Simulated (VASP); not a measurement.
Crystal: Al2SiF2.

```
CELL_PARAMETERS angstrom
3.50000 0.00000 0.00000
-1.75000 3.03109 0.00000
0.00000 0.00000 13.20000
ATOMIC_POSITIONS crystal
Al 0.00000 0.00000 0.37000
Al 0.00000 0.00000 0.13000
Al 0.00000 0.00000 0.87000
Al 0.00000 0.00000 0.63000
Si 0.33333 0.66667 0.25000
Si 0.66667 0.33333 0.75000
F 0.66667 0.33333 0.43300
F 0.66667 0.33333 0.06700
F 0.33333 0.66667 0.93300
F 0.33333 0.66667 0.56700
```

```yaml
Program: VASP 6.6.1
Task: relaxation of cell and atoms
Functional: PBE
Potentials_or_basis: VASP PAW PBE potentials, release 64 (Al, Si, F)
Cutoff: 600 eV
k_mesh: 4 × 4 × 1
Occupations: gaussian, width 0.15 eV
Spin: no spin polarisation
```

At the start: pressure 1.3 GPa; volume 14.00 Å³/atom.

How do energy, volume and symmetry change on relaxing?

Over 16 steps the energy falls by 214.5 meV/atom and the volume is 13.73 Å³/atom (-2.0 %); space group P6_3/mmc (No. 194, to 0.1 Å) before and after.

The path:
| step | energy change (eV) | largest force (eV/Å) | pressure (GPa) | volume (Å³) |
| --- | --- | --- | --- | --- |
| 1 | 0.0000 | 0.2736 | 1.26 | 140.04 |
| 2 | -0.3955 | 0.1660 | -0.28 | 142.13 |
| 3 | -1.3245 | 0.5704 | -4.88 | 146.97 |
| 4 | -1.6898 | 0.4669 | -2.40 | 140.57 |
| 5 | -1.9445 | 0.5880 | 4.40 | 127.84 |
| 6 | -1.9767 | 0.4684 | 2.17 | 131.59 |
| 7 | -1.9790 | 0.4981 | 2.74 | 130.55 |
| 8 | -2.0278 | 0.3717 | 0.39 | 131.77 |
| 9 | -2.0341 | 0.2715 | 0.98 | 131.49 |
| 10 | -2.0722 | 0.2997 | 0.31 | 133.13 |
| 11 | -2.0905 | 0.3454 | -0.55 | 135.55 |
| 12 | -2.1159 | 0.1673 | -0.12 | 136.00 |
| 13 | -2.1266 | 0.0855 | 0.43 | 136.55 |
| 14 | -2.1380 | 0.1300 | -0.36 | 137.64 |
| 15 | -2.1387 | 0.1436 | -0.59 | 137.98 |
| 16 | -2.1451 | 0.0474 | -0.13 | 137.28 |

Final structure:
```
Al Si F
1.0
     3.05649    0.00000    0.00000
    -1.52824    2.64699    0.00000
     0.00000    0.00000   16.96857
Al Si F
4 2 4
Cartesian
  0.0000 0.0000 6.1420
  0.0000 0.0000 2.3423
  0.0000 0.0000 14.6263
  0.0000 0.0000 10.8266
  0.0000 1.7647 4.2421
  1.5282 0.8823 12.7264
  1.5282 0.8823 7.2925
  1.5282 0.8823 1.1917
  0.0000 1.7647 15.7768
  0.0000 1.7647 9.6760
```

Caveat: the k points lie up to 0.59 Å⁻¹ apart in the final cell, too coarse for converged energies and pressures of a metal; a cell axis changed by over 15 % at a fixed basis, so the end point is rough; the relaxation stopped at a loose force limit of 0.08 eV/Å, so its end isn't a converged minimum.

The PBE cell relaxation behind this (10 atoms in its input) took 5.2 min of wall time on one MPI rank of Intel Xeon 8481C. Launch command: `mpirun -np 1 vasp_std > vasp.out`. The host was shared, so the time is rough.
